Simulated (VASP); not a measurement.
## CdTe: single point with RPBE

The system is CdTe.

```xyz
8
Lattice="6.4893 0.0000 0.0000 0.0000 -6.4893 0.0000 0.0000 0.0000 -6.4893" Properties=species:S:1:pos:R:3 pbc="T T T"
Cd   -0.0550    0.0399   -0.0117
Cd    3.2122   -3.2786   -0.0172
Cd    3.3150   -0.0030   -3.2140
Cd    0.0172   -3.2225   -3.2477
Te    4.9247   -4.8544   -4.9200
Te    1.5604   -1.6812   -4.8664
Te    1.6137   -4.8664   -1.6397
Te    4.8799   -1.6017   -1.5513
```

```
Program                : VASP 6.6.1
Task                   : single point
Functional             : RPBE
Potentials or basis    : VASP PAW PBE potentials, release 64 (Cd, Te)
Cutoff                 : 500 eV
k mesh                 : 4 × 4 × 4
Occupations            : gaussian, width 0.05 eV
Spin                   : no spin polarisation
Dipole correction      : no
Further INCAR settings : ALGO = Normal; EDIFF = 1e-06; NBANDS = 46
```

| Property | Result |
| --- | --- |
| Pressure | 4.4 GPa |
| Largest force | 0.874 eV/Å |
| Band gap on the k mesh | 0.89 eV |

Forces in eV/Å, atoms in the order of the input:
```
Cd   0.612 -0.199  0.030
Cd  -0.001  0.115  0.135
Cd  -0.221 -0.053 -0.344
Cd  -0.314 -0.108  0.267
Te  -0.516  0.180  0.535
Te   0.542  0.666 -0.165
Te   0.035 -0.202 -0.091
Te  -0.137 -0.399 -0.367
```

Stress tensor (GPa, compression positive):
```
 4.30  0.08 -0.20
 0.08  4.39  0.11
-0.20  0.11  4.37
```

Levels at points of the mesh, in eV from the valence-band top:
| k point | band 34 | band 35 | band 36 | band 37 | band 38 | band 39 |
| --- | --- | --- | --- | --- | --- | --- |
| (0.00, 0.00, 0.00) | -0.03 | -0.01 | 0.00 | 0.89 | 2.56 | 2.66 |
| (0.50, 0.00, 0.00) | -1.15 | -1.00 | -0.98 | 2.93 | 3.01 | 3.43 |
| (0.00, 0.50, 0.00) | -1.11 | -1.05 | -1.02 | 2.95 | 2.99 | 3.44 |
| (0.00, 0.00, 0.50) | -1.12 | -1.02 | -0.99 | 2.96 | 2.98 | 3.44 |
| (0.50, 0.50, 0.00) | -0.86 | -0.73 | -0.72 | 3.07 | 3.12 | 3.25 |
| (0.00, 0.50, 0.50) | -0.82 | -0.77 | -0.72 | 3.09 | 3.13 | 3.23 |
| (0.50, 0.00, 0.50) | -0.83 | -0.78 | -0.71 | 3.03 | 3.16 | 3.21 |
| (0.50, 0.50, 0.50) | -0.74 | -0.70 | -0.65 | 1.80 | 1.91 | 1.95 |

It took 3.7 min on 1 thread of Intel(R) Xeon(R) 6975P-C (Granite Rapids), on a shared host, peak memory 0.51 GiB.

Caveat: the PAW data sets were made with another functional, which shifts forces and pressure a little; spin-orbit coupling is left out, which moves the levels of the heavy elements. RPBE gaps usually lie below the measured ones, often by a third to a half.
